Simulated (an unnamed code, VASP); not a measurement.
# One calculation of AlP, two programs

```
Al P
1.0
     3.83900    0.00000    0.00000
    -1.91950    3.32467    0.00000
     0.00000    0.00000   28.00000
Al P
1 1
Direct
  0.33333 0.66667 0.50000
  0.66667 0.33333 0.50000
```

Alike in both runs: task single point; functional LDA; k mesh 9 × 9 × 1; occupations gaussian, width 0.02 eV; no spin polarisation.

|  | VASP | unnamed code |
| --- | --- | --- |
| version | VASP 6.6.1 | unnamed code |
| potentials or method | VASP PAW LDA potentials, release 64 (Al, P), cutoff 400 eV | scalar-relativistic, plane waves, PAW |
| valence electrons in the cell | 8 | 8 |

```tsv
	VASP	unnamed code	unnamed code less VASP
gap on the k mesh at the Fermi level (eV)	2.43	2.42	-0.010
least direct gap on the mesh (eV)	2.65	2.65	+0.003
```

LDA's correlation is that of Perdew and Zunger in VASP and of Perdew and Wang (1992) in the unnamed code. The unnamed code's warnings: xc potential rough in thin density.

How long it took:

- unnamed code: 4 s of wall time on 1 thread of an Intel Xeon 6975P-C (Granite Rapids), started by `dft run input.yaml --threads 1 --pin off --max-ram 3072MiB --backend cpu --events-out ev --progress --plain --runs-dir out`.

Each time is that of a single run on a host shared with other jobs, which can slow it. A time includes anything else that the run computed. The unnamed code was a development build.
